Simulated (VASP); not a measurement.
# HfC (P6_3/mmc) in VASP: single point with PBEsol

Aim: the single point of HfC with PBEsol.

All numbers are computed with VASP 6.6.1; they aren't measurements. Logs are shortened: lines on timing, memory, paths and dates and some standing lists are left out, and cuts for length are marked.

## Step 1: The cell of the first run

It takes space group P6_3/mmc (No. 194, hexagonal). Conventional cell: a = 3.343 Å, b = 3.343 Å, c = 5.203 Å, α = 90.00°, β = 90.00°, γ = 120.00°. Within 3.1 Å of Hf (site symmetry -6m2) lie 6 C at 2.33 Å. Within 3.1 Å of C (site symmetry -3m) lie 6 Hf at 2.33 Å and 2 C at 2.60 Å.

## Step 2: Single point, PBEsol

INCAR

```
SYSTEM = HfC
ALGO     = Normal         ! electronic algorithm
EDIFF    = 1E-6           ! SCF threshold, eV
ENCUT    = 600            ! plane-wave cutoff, eV
GGA      = PS             ! functional
GGA_COMPAT= .FALSE.      
ISIF     = 2              ! what is computed and relaxed
ISMEAR   = -1             ! smearing method
LASPH    = .TRUE.         ! aspherical terms in the spheres
LCHARG   = .FALSE.        ! write CHGCAR
LREAL    = .FALSE.        ! projectors in reciprocal space
LWAVE    = .FALSE.        ! write WAVECAR
NBANDS   = 22             ! bands
NELM     = 120            ! most SCF steps
PREC     = Accurate       ! precision mode
SIGMA    = 0.15           ! smearing width, eV
```

KPOINTS

```
k-points
0
G
  9 9 5
  0 0 0
```

POSCAR

```
HfC
1.0
    3.3428660000      0.0000000000      0.0000000000
   -1.6714330000      2.8950068774      0.0000000000
    0.0000000000      0.0000000000      5.2027140000
Hf C
2 2
Direct
    0.6666666667      0.3333333333      0.7500000000
    0.3333333333      0.6666666667      0.2500000000
    0.0000000000      0.0000000000      0.0000000000
    0.0000000000      0.0000000000      0.5000000000
```

Potentials or basis: VASP PAW PBE potentials, release 64 (Hf_pv, C).

Launch:

```bash
> cat potpaw_PBE.64/Hf_pv/POTCAR potpaw_PBE.64/C/POTCAR > POTCAR
> mpirun -np 1 vasp_std > vasp.out
```

OUTCAR:

```text
SYSTEM = HfC
   EDIFF = 1E-6
   ENCUT = 600
   GGA = PS
   ISIF = 2
   ISMEAR = -1
   LASPH = .TRUE.
   LREAL = .FALSE.
   NELM = 120
   PREC = Accurate

 ion  position               nearest neighbor table
   1  0.667  0.333  0.750-   3 2.33   4 2.33   3 2.33   4 2.33   3 2.33   4 2.33   2 3.24   2 3.24
                             2 3.24   2 3.24   2 3.24   2 3.24
   2  0.333  0.667  0.250-   3 2.33   4 2.33   3 2.33   4 2.33   3 2.33   4 2.33   1 3.24   1 3.24
                             1 3.24   1 3.24   1 3.24   1 3.24
   3  0.000  0.000  0.000-   1 2.33   2 2.33   2 2.33   1 2.33   1 2.33   2 2.33
   4  0.000  0.000  0.500-   1 2.33   2 2.33   2 2.33   1 2.33   1 2.33   2 2.33

  LATTYP: Found a hexagonal cell.
 ALAT       =     3.3428660000
 C/A-ratio  =     1.5563633122

  Lattice vectors:

 A1 = (   3.3428660000,   0.0000000000,   0.0000000000)
 A2 = (  -1.6714330000,   2.8950068774,   0.0000000000)
 A3 = (   0.0000000000,   0.0000000000,   5.2027140000)

Analysis of symmetry for initial positions (statically):
=====================================================================
 Subroutine PRICEL returns:
 Original cell was already a primitive cell.

 Routine SETGRP: Setting up the symmetry group for a
 hexagonal supercell.

 Subroutine GETGRP returns: Found 24 space group operations
 (whereof 12 operations were pure point group operations)
 out of a pool of 24 trial point group operations.

The static configuration has the point symmetry D_3d.
 The point group associated with its full space group is D_6h.

Analysis of symmetry for dynamics (positions and initial velocities):
=====================================================================
 Subroutine PRICEL returns:
 Original cell was already a primitive cell.

 Routine SETGRP: Setting up the symmetry group for a
 hexagonal supercell.

 Subroutine GETGRP returns: Found 24 space group operations
 (whereof 12 operations were pure point group operations)
 out of a pool of 24 trial point group operations.

The dynamic configuration has the point symmetry D_3d.
 The point group associated with its full space group is D_6h.

 Subroutine INISYM returns: Found 24 space group operations
 (whereof 12 operations are pure point group operations),
 and found     1 'primitive' translations

----------------------------------------------------------------------------------------

                                     Primitive cell

  volume of cell :      50.3499

  direct lattice vectors                    reciprocal lattice vectors
     3.342866000  0.000000000  0.000000000     0.299144507  0.172711161  0.000000000
    -1.671433000  2.895006877  0.000000000     0.000000000  0.345422323  0.000000000
     0.000000000  0.000000000  5.202714000     0.000000000  0.000000000  0.192207375

  length of vectors
     3.342866000  3.342866000  5.202714000     0.345422323  0.345422323  0.192207375

  position of ions in fractional coordinates (direct lattice)
     0.666666667  0.333333333  0.750000000
     0.333333333  0.666666667  0.250000000
     0.000000000  0.000000000  0.000000000
     0.000000000  0.000000000  0.500000000

  ion indices of the primitive-cell ions
   primitive index   ion index
                 1           1
                 2           2
                 3           3
                 4           4

----------------------------------------------------------------------------------------

 KPOINTS: k-points

Automatic generation of k-mesh.
 Grid dimensions read from file:
 generate k-points for:    9    9    5

 Generating k-lattice:

  Cartesian coordinates                     Fractional coordinates (reciprocal lattice)
     0.033238279  0.019190129  0.000000000     0.111111111  0.000000000  0.000000000
     0.000000000  0.038380258  0.000000000     0.000000000  0.111111111  0.000000000
     0.000000000  0.000000000  0.038441475     0.000000000  0.000000000  0.200000000

  Length of vectors
     0.038380258  0.038380258  0.038441475

  Shift w.r.t. Gamma in fractional coordinates (k-lattice)
     0.000000000  0.000000000  0.000000000

 Subroutine IBZKPT returns following result:
 ===========================================

 Found     36 irreducible k-points:

 Following reciprocal coordinates:
            Coordinates               Weight
  0.000000  0.000000  0.000000      1.000000
  0.111111  0.000000  0.000000      6.000000
  0.222222 -0.000000  0.000000      6.000000
  0.333333  0.000000  0.000000      6.000000
  0.444444 -0.000000  0.000000      6.000000
  0.111111  0.111111  0.000000      6.000000
[... 16 lines left out ...]
  0.333333  0.222222  0.200000     24.000000
  0.333333  0.333333  0.200000      4.000000
 [... further k-points ...]
   k-points           NKPTS =     36   k-points in BZ     NKDIM =     36   number of bands    NBANDS=     22
   number of dos      NEDOS =    301   number of ions     NIONS =      4
   total plane-waves  NPLWV =  32928
   dimension x,y,z NGX =    28 NGY =   28 NGZ =   42
   dimension x,y,z NGXF=    56 NGYF=   56 NGZF=   84
   ions per type =               2   2
   NGX,Y,Z   is equivalent  to a cutoff of  13.92, 13.92, 13.42 a.u.
   NGXF,Y,Z  is equivalent  to a cutoff of  27.85, 27.85, 26.84 a.u.
 SYSTEM =  HfC
   PREC   = accura    normal or accurate (medium, high low for compatibility)
   ISTART =      0    job   : 0-new  1-cont  2-samecut
   ICHARG =      2    charge: 1-file 2-atom 10-const
   ISPIN  =      1    spin polarized calculation?
   LNONCOLLINEAR =      F non collinear calculations
   LSORBIT =      F    spin-orbit coupling
   LASPH  =      T    aspherical Exc in radial PAW
   ENCUT  =  600.0 eV  44.10 Ry    6.64 a.u.   6.68  6.68 10.39*2*pi/ulx,y,z
   NELM   =    120;   NELMIN=  2; NELMDL= -5     # of ELM steps
   EDIFF  = 0.1E-05   stopping-criterion for ELM
   LREAL  =      F    real-space projection
   EDIFFG = 0.1E-04   stopping-criterion for IOM
   NSW    =      0    number of steps for IOM
   IBRION =     -1    ionic relax: 0-MD 1-quasi-New 2-CG
   NFREE  =      0    steps in history (QN), initial steepest desc. (CG)
   ISIF   =      2    stress and relaxation
   ISYM   =      2    0-nonsym 1-usesym 2-fastsym
   POTIM  = 0.5000    time-step for ionic-motion
   TEBEG  =    0.0;   TEEND  =   0.0 temperature during run
   PSTRESS=    0.0 pullay stress
   NELECT =      28.0000    total number of electrons
   NUPDOWN=      -1.0000    fix difference up-down
   EMIN   =  10.00;   EMAX   =-10.00  energy-range for DOS
   EFERMI =   0.00;   METHOD = LEGACY
   ISMEAR =    -1;   SIGMA  =   0.15  broadening in eV -4-tet -1-fermi 0-gaus
   EFERMI_NEDOS =   21; number of points for ismear=-14 and -15
   IALGO  =     38    algorithm
   IMIX   =      4    mixing-type and parameters
     AMIX     =   0.40;   BMIX     =  1.00
     AMIX_MAG =   1.60;   BMIX_MAG =  1.00
  volume/ion in A,a.u.               =      12.59        84.94
  Fermi-wavevector in a.u.,A,eV,Ry     =   1.346257  2.544057 24.659310  1.812408
  Thomas-Fermi vector in A             =   2.474104
   LORBIT       =      0    0 simple, 1 ext, 2 COOP (PROOUT), +10 PAW based schemes
   GGA     = PS    functional components
   LHFCALC =     F    Hartree Fock is set to
   AEXX    =    0.0000 exact exchange contribution
   IVDW    =     0    specifies the selected vdW correction
   LEPSILON=     F    determine dielectric tensor
   LRPA    =     F    only Hartree local field effects (RPA)
 non-spin polarized calculation
  energy-cutoff  :      600.00
  volume of cell :       50.35
 maximum number of plane-waves:      1713
 NGX is ok and might be reduce to    28

 number of electron      28.0000000 magnetization

 Free energy of the ion-electron system (eV)
  ---------------------------------------------------
  ext. energy  EPLUGINS =         0.00000000
  ---------------------------------------------------
  free energy    TOTEN  =       -43.61849583 eV

  energy without entropy =      -43.56386320  energy(sigma->0) =      -43.59117952

 E-fermi :   6.2406     XC(G=0): -12.4131

 val. band max:        6.1851774053   @ k =   0.2222   0.2222   0.2000
 cond. band min:       6.2804234439   @ k =   0.1111   0.1111   0.2000
 fundamental gap:      0.0952460386
 Fermi energy:         6.2405755674

 k-point     1 :       0.0000    0.0000    0.0000
  band No.  band energies     occupation
      1     -24.3000      2.00000
      2     -23.7256      2.00000
      3     -23.7256      2.00000
      4     -23.6350      2.00000
      5     -23.6350      2.00000
      6     -23.5529      2.00000
[... 14 lines left out ...]
     21      10.2820      0.00000
     22      14.4087      0.00000

 k-point     2 :       0.1111    0.0000    0.0000
  band No.  band energies     occupation
      1     -24.2712      2.00000
      2     -23.7831      2.00000
      3     -23.7474      2.00000
      4     -23.6889      2.00000
      5     -23.6375      2.00000
      6     -23.5641      2.00000
[... 14 lines left out ...]
     21      10.9514      0.00000
     22      13.8433      0.00000

 k-point     3 :       0.2222   -0.0000    0.0000
  band No.  band energies     occupation
      1     -24.1919      2.00000
      2     -23.9303      2.00000
      3     -23.8181      2.00000
      4     -23.7971      2.00000
      5     -23.6493      2.00000
      6     -23.5984      2.00000
[... 14 lines left out ...]
     21      12.6216      0.00000
     22      12.7931      0.00000
[... 476 lines left out ...]
 k-point    23 :       0.3333    0.2222    0.2000
  band No.  band energies     occupation
      1     -24.1722      2.00000
      2     -24.0804      2.00000
      3     -23.9847      2.00000
      4     -23.8564      2.00000
      5     -23.8075      2.00000
      6     -23.7066      2.00000
[... 14 lines left out ...]
     21      13.2563      0.00000
     22      13.7286      0.00000

 k-point    24 :       0.3333    0.3333    0.2000
  band No.  band energies     occupation
      1     -24.1397      2.00000
      2     -24.0487      2.00000
      3     -24.0487      2.00000
      4     -23.9104      2.00000
      5     -23.7585      2.00000
      6     -23.7585      2.00000
[... 14 lines left out ...]
     21      14.1410      0.00000
     22      14.1411      0.00000

 [... further k-points ...]

------------------------ aborting loop because EDIFF is reached ----------------------------------------

  FORCE on cell =-STRESS in cart. coord.  units (eV):
  Direction    XX          YY          ZZ          XY          YZ          ZX
  --------------------------------------------------------------------------------------
  -------------------------------------------------------------------------------------
  Total       -2.7626148     -2.7626148     -1.9036708      0.0000000      0.0000000     -0.0000000
  in kB      -87.9088091    -87.9088091    -60.5764631      0.0000000      0.0000000     -0.0000000
  external PRESSURE =     -78.7980271 kB  Pullay stress =       0.0000000 kB

 VOLUME and BASIS-vectors are now :
 -----------------------------------------------------------------------------
  energy-cutoff  :      600.00
  volume of cell :       50.35
      direct lattice vectors                 reciprocal lattice vectors
     3.342866000  0.000000000  0.000000000     0.299144507  0.172711161  0.000000000
    -1.671433000  2.895006877  0.000000000     0.000000000  0.345422323  0.000000000
     0.000000000  0.000000000  5.202714000     0.000000000  0.000000000  0.192207375

 POSITION                                       TOTAL-FORCE (eV/Angst)
 -----------------------------------------------------------------------------------
      1.67143      0.96500      3.90204         0.000000     -0.000000      0.000000
     -0.00000      1.93000      1.30068        -0.000000      0.000000      0.000000
      0.00000      0.00000      0.00000        -0.000000      0.000000      0.000000
      0.00000      0.00000      2.60136        -0.000000      0.000000      0.000000
 -----------------------------------------------------------------------------------
    total drift:                               -0.000000      0.000000     -0.000000

  FREE ENERGIE OF THE ION-ELECTRON SYSTEM (eV)
  ---------------------------------------------------
  free  energy   TOTEN  =       -43.6184958261 eV

  energy  without entropy=      -43.5638632047  energy(sigma->0) =      -43.59117952
```

Run time: 46 s. Hardware: 1 thread of Intel Xeon (Emerald Rapids), shared host; peak memory 0.2 GiB.

What came out:

| Quantity | Value |
| --- | --- |
| Free energy | -43.6185 eV |
| Pressure | -7.9 GPa |
| Band gap on the k mesh | zero (bands 14 and 15 overlap by 1.06 eV) |

Stress tensor (GPa, compression positive):
```
-8.79  0.00  0.00
 0.00 -8.79  0.00
 0.00  0.00 -6.06
```

Caveat: the cell stands under tension; the PAW data sets were made with another functional, which shifts forces and pressure a little; spin-orbit coupling is left out, which moves the levels of the heavy elements.

The gap in the log of VASP goes by the Fermi energy; the results here count the filled bands.